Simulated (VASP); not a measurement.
# Ta2HN in VASP: further runs

The runs below take Ta2HN through single point, with PBE+D3(BJ).

Everything below comes from runs of VASP 6.6.1. Logs are shortened: lines on timing, memory, paths and dates and some standing lists are left out, and cuts for length are marked.

### Step 1. The cell of the first run

The cell holds a slab with vacuum, 4 atoms: a = 3.071 Å, b = 3.071 Å, c = 19.357 Å, α = 90.00°, β = 90.00°, γ = 120.00°.

### Step 2. Single point, PBE+D3(BJ), collinear spin

The input, INCAR:

```
ALGO = Normal
DIPOL = 0.5 0.5 0.300
EDIFF = 1E-6
ENCUT = 520
GGA = PE
GGA_COMPAT = False
IDIPOL = 3
ISIF = 2
ISMEAR = 0
ISPIN = 2
IVDW = 12
LASPH = True
LCHARG = False
LDIPOL = True
LMAXMIX = 4
LORBIT = 11
LREAL = False
LWAVE = False
MAGMOM = 0 0 0 1
NBANDS = 26
NELM = 200
NELMDL = -8
PREC = Accurate
SIGMA = 0.1
```

The input, KPOINTS:

```
k-points
0
Gamma
  9 9 1
```

The input, POSCAR:

```
Ta2HN
1.0
    3.0708588097      0.0000000000      0.0000000000
   -1.5354294049      2.6594417407      0.0000000000
    0.0000000000      0.0000000000     19.3570194332
Ta N H
2 1 1
Direct
    0.3333333333      0.6666666667      0.3284090020
    0.6666666667      0.3333333333      0.2066433840
    0.0000000000      0.0000000000      0.2675261930
    0.7777777778      0.2222222222      0.3976345356
```

Potentials or basis: VASP PAW PBE potentials, release 64 (Ta_pv, N, H).

Launch:

```sh
$ cat potpaw_PBE.64/Ta_pv/POTCAR potpaw_PBE.64/N/POTCAR potpaw_PBE.64/H/POTCAR > POTCAR
$ mpirun -np 1 vasp_std > vasp.out
```

OUTCAR:

```text
EDIFF = 1E-6
   ENCUT = 520
   GGA = PE
   ISIF = 2
   ISMEAR = 0
   ISPIN = 2
   IVDW = 12
   LASPH = True
   LORBIT = 11
   LREAL = False
   NELM = 200
   NELMDL = -8
   PREC = Accurate
 IVDW          = 12

 ion  position               nearest neighbor table
   1  0.333  0.667  0.328-   4 2.06   4 2.06   3 2.13   3 2.13   3 2.13   2 2.95   2 2.95   2 2.95

   2  0.667  0.333  0.207-   3 2.13   3 2.13   3 2.13   1 2.95   1 2.95   1 2.95
   3  0.000  0.000  0.268-   1 2.13   2 2.13   2 2.13   1 2.13   2 2.13   1 2.13
   4  0.778  0.222  0.398-   1 2.06   1 2.06

  LATTYP: Found a hexagonal cell.
 ALAT       =     3.0708588097
 C/A-ratio  =     6.3034547118

  Lattice vectors:

 A1 = (   3.0708588097,   0.0000000000,   0.0000000000)
 A2 = (  -1.5354294049,   2.6594417407,   0.0000000000)
 A3 = (   0.0000000000,   0.0000000000,  19.3570194332)

Analysis of symmetry for initial positions (statically):
=====================================================================
 Subroutine PRICEL returns:
 Original cell was already a primitive cell.

 Routine SETGRP: Setting up the symmetry group for a
 hexagonal supercell.

 Subroutine GETGRP returns: Found  2 space group operations
 (whereof  2 operations were pure point group operations)
 out of a pool of 24 trial point group operations.

The static configuration has the point symmetry C_1h.

Analysis of symmetry for dynamics (positions and initial velocities):
=====================================================================
 Subroutine PRICEL returns:
 Original cell was already a primitive cell.

 Routine SETGRP: Setting up the symmetry group for a
 hexagonal supercell.

 Subroutine GETGRP returns: Found  2 space group operations
 (whereof  2 operations were pure point group operations)
 out of a pool of 24 trial point group operations.

The dynamic configuration has the point symmetry C_1h.

Analysis of structural, dynamic, and magnetic symmetry:
=====================================================================
 Subroutine PRICEL returns:
 Original cell was already a primitive cell.

 Routine SETGRP: Setting up the symmetry group for a
 hexagonal supercell.

 Subroutine GETGRP returns: Found  2 space group operations
 (whereof  2 operations were pure point group operations)
 out of a pool of 24 trial point group operations.

The overall configuration has the point symmetry C_1h.
[... 134 lines left out ...]
 Gauss-broadening in eV      SIGMA  =   0.10
  energy-cutoff  :      520.00
  volume of cell :      158.08
 maximum number of plane-waves:      4278
   NGX = 11   NGY = 11   NGZ = 71

 dipolmoment           0.000000      0.000000      0.000025 electrons x Angstroem

 number of electron      28.0000003 magnetization      -0.0000115

 number of electron      28.0000003 magnetization       0.0000021

 dipolmoment           0.000000      0.000000     -0.016677 electrons x Angstroem

 Free energy of the ion-electron system (eV)
  ---------------------------------------------------
  ext. energy  EPLUGINS =         0.00000000
  ---------------------------------------------------
  free energy    TOTEN  =       -35.35336750 eV

  energy without entropy =      -35.35023722  energy(sigma->0) =      -35.35180236

 E-fermi :  -1.3284     XC(G=0):  -4.4050

 val. band max:       -1.3685024253   @ k =  -0.1111   0.4444   0.0000
 cond. band min:      -1.1983918065   @ k =   0.2222  -0.0000   0.0000
 fundamental gap:      0.1701106188
 Fermi energy:        -1.3284404225

 spin component 1

 k-point     1 :       0.0000    0.0000    0.0000
  band No.  band energies     occupation
      1     -37.1847      1.00000
      2     -36.4868      1.00000
      3     -36.4418      1.00000
      4     -36.3919      1.00000
      5     -36.1948      1.00000
      6     -36.1754      1.00000
[... 685 lines left out ...]
     25       7.2712      0.00000
     26       7.8186      0.00000

 [... further k-points ...]

 spin component 2

 k-point     1 :       0.0000    0.0000    0.0000
  band No.  band energies     occupation
      1     -37.1847      1.00000
      2     -36.4868      1.00000
      3     -36.4418      1.00000
      4     -36.3919      1.00000
      5     -36.1948      1.00000
      6     -36.1754      1.00000
[... 685 lines left out ...]
     25       7.2695      0.00000
     26       7.8112      0.00000

 [... further k-points ...]

------------------------ aborting loop because EDIFF is reached ----------------------------------------

 vacuum level on the upper side and lower side of the slab       (xc-potential included)        -0.180         0.179

 Edisp (eV)   -0.96442

 E8    (eV) :    -0.4723

  FORCE on cell =-STRESS in cart. coord.  units (eV):
  Direction    XX          YY          ZZ          XY          YZ          ZX
  --------------------------------------------------------------------------------------
  -------------------------------------------------------------------------------------
  Total      -0.34717    -0.86184     0.39165    -0.44572    -0.04449     0.07706
  in kB      -3.51852    -8.73466     3.96937    -4.51732    -0.45090     0.78099
  external pressure =       -2.76 kB  Pullay stress =        0.00 kB

 VOLUME and BASIS-vectors are now :
 -----------------------------------------------------------------------------
  energy-cutoff  :      520.00
  volume of cell :      158.08
      direct lattice vectors                 reciprocal lattice vectors
     3.070858810  0.000000000  0.000000000     0.325641803  0.188009383  0.000000000
    -1.535429405  2.659441741  0.000000000     0.000000000  0.376018765  0.000000000
     0.000000000  0.000000000 19.357019433     0.000000000  0.000000000  0.051660846

 POSITION                                       TOTAL-FORCE (eV/Angst)
 -----------------------------------------------------------------------------------
     -0.00000      1.77296      6.35702        -0.158728      0.091642      1.079120
      1.53543      0.88648      4.00000        -0.059983      0.034631     -0.681558
      0.00000      0.00000      5.17851         0.141919     -0.081937      0.251933
      2.04724      0.59099      7.69702         0.076793     -0.044336     -0.649495
 -----------------------------------------------------------------------------------
    total drift:                                0.000016     -0.000010     -0.000095

  FREE ENERGIE OF THE ION-ELECTRON SYSTEM (eV)
  ---------------------------------------------------
  free  energy   TOTEN  =       -36.3177828667 eV

  energy  without entropy=      -36.3146525918  energy(sigma->0) =      -36.31621773

 vacuum level on the upper side and lower side of the slab         3.160         3.527

 total charge

# of ion       s       p       d       tot
------------------------------------------
    1        0.275   6.208   2.463   8.945
    2        0.313   6.208   2.333   8.854
    3        1.249   2.540   0.000   3.788
    4        0.503   0.009   0.000   0.513
--------------------------------------------------
tot          2.339  14.965   4.795  22.099

 magnetization (x)

# of ion       s       p       d       tot
------------------------------------------
    1        0.000   0.000   0.000   0.000
    2        0.000  -0.000  -0.000  -0.000
    3       -0.000  -0.000   0.000  -0.000
    4       -0.000   0.000   0.000  -0.000
--------------------------------------------------
tot          0.000  -0.000   0.000   0.000
```

OSZICAR:

```text
N       E                     dE             d eps       ncg     rms          rms(c)
DAV:   1     0.197358951060E+03    0.19736E+03   -0.14330E+04  2992   0.875E+02
DAV:   2    -0.241531721147E+02   -0.22151E+03   -0.21317E+03  3274   0.254E+02
DAV:   3    -0.375874757527E+02   -0.13434E+02   -0.13072E+02  3474   0.562E+01
[... 21 lines left out ...]
DAV:  25    -0.353533339874E+02   -0.77501E-04   -0.87750E-06  2612   0.620E-03    0.129E-03
DAV:  26    -0.353533536391E+02   -0.19652E-04   -0.12915E-06  2788   0.263E-03    0.911E-04
DAV:  27    -0.353533635800E+02   -0.99409E-05   -0.81731E-07  2596   0.189E-03    0.580E-04
DAV:  28    -0.353533668679E+02   -0.32879E-05   -0.24490E-07  2604   0.126E-03    0.414E-04
DAV:  29    -0.353533674998E+02   -0.63187E-06   -0.70253E-08  2354   0.104E-03
   1 F= -.36317783E+02 E0= -.36316218E+02  d E =-.313027E-02  mag=     0.0000
```

Run time: 8.7 min. Hardware: 1 thread of Oxide Virtual Turin-like, shared host; peak memory 0.41 GiB.

Results:

```yaml
Free_energy: -36.3178 eV
Largest_force: 1.095 eV/Å
Band_gap_on_the_k_mesh: zero (filled and empty bands overlap)
Net_moment: 0.00 μB per cell
Valence_electrons_inside_the_program's_atomic_spheres: Ta 8.95, 8.85; N 3.79; H 0.51
Dispersion_energy_per_atom: -0.241 eV
```

Forces in eV/Å, atoms in the order of the input:
```
Ta  -0.159  0.092  1.079
Ta  -0.060  0.035 -0.682
N    0.142 -0.082  0.252
H    0.077 -0.044 -0.649
```

Levels at points of the mesh, in eV from the Fermi level:
Spin up:
| k point | band 12 | band 13 | band 14 | band 15 | band 16 | band 17 |
| --- | --- | --- | --- | --- | --- | --- |
| (0.00, 0.00, 0.00) | -2.12 | -1.03 | -0.88 | -0.83 | 1.10 | 1.14 |
Spin down:
```
           k point  band 12  band 13  band 14  band 15  band 16  band 17
(0.00, 0.00, 0.00)    -2.12    -1.03    -0.88    -0.83     1.10     1.14
```

Caveat: spin-orbit coupling is left out, which moves the levels of the heavy elements.

### Step 3. Single point, PBE+D3(BJ), collinear spin

The input, INCAR:

```
ALGO = Normal ; DIPOL = 0.5 0.5 0.311
EDIFF = 1E-6 ; ENCUT = 520
GGA = PE ; GGA_COMPAT = F
IDIPOL = 3 ; ISIF = 2
ISMEAR = 0 ; ISPIN = 2
IVDW = 12 ; LASPH = T
LCHARG = F ; LDIPOL = T
LMAXMIX = 4 ; LORBIT = 11
LREAL = F ; LWAVE = F
MAGMOM = 0 0 0 1 ; NBANDS = 26
NELM = 200 ; NELMDL = -8
PREC = Accurate ; SIGMA = 0.1
```

KPOINTS is that of step 2.

Changes to POSCAR since step 2:

```diff
@@ -11,2 +11,2 @@
     0.0000000000      0.0000000000      0.2675261930
-    0.7777777778      0.2222222222      0.3976345356
+    0.7777777778      0.2222222222      0.4405130378
```

Potentials or basis: VASP PAW PBE potentials, release 64 (Ta_pv, N, H).

Launch:

```sh
$ cat potpaw_PBE.64/Ta_pv/POTCAR potpaw_PBE.64/N/POTCAR potpaw_PBE.64/H/POTCAR > POTCAR
$ mpirun -np 1 vasp_std > vasp.out
```

Wall time 6.3 min (1 thread of Oxide Virtual Turin-like, shared host); peak memory 0.41 GiB.

It converged, with:

```yaml
Free_energy: -34.8934 eV
Largest_force: 2.430 eV/Å
Band_gap_on_the_k_mesh: zero (filled and empty bands overlap)
Net_moment: 0.00 μB per cell
Valence_electrons_inside_the_program's_atomic_spheres: Ta 8.87, 8.86; N 3.78; H 0.39
Dispersion_energy_per_atom: -0.246 eV
```

Forces in eV/Å, atoms in the order of the input:
```
Ta  -0.244  0.141  2.414
Ta  -0.011  0.006 -0.489
N    0.027 -0.015  0.319
H    0.228 -0.132 -2.244
```

Levels at points of the mesh, in eV from the Fermi level:
Spin up:
| k point | band 11 | band 12 | band 13 | band 14 | band 15 | band 16 | band 17 | band 18 |
| --- | --- | --- | --- | --- | --- | --- | --- | --- |
| (0.00, 0.00, 0.00) | -4.19 | -2.26 | -0.97 | -0.75 | -0.74 | 1.18 | 1.31 | 1.33 |
Spin down:
```tsv
k point	band 12	band 13	band 14	band 15	band 16	band 17
(0.00, 0.00, 0.00)	-2.26	-0.97	-0.75	-0.74	1.18	1.31
```

Caveat: spin-orbit coupling is left out, which moves the levels of the heavy elements.

The gap in the log of VASP goes by the Fermi energy; the results here count the filled bands.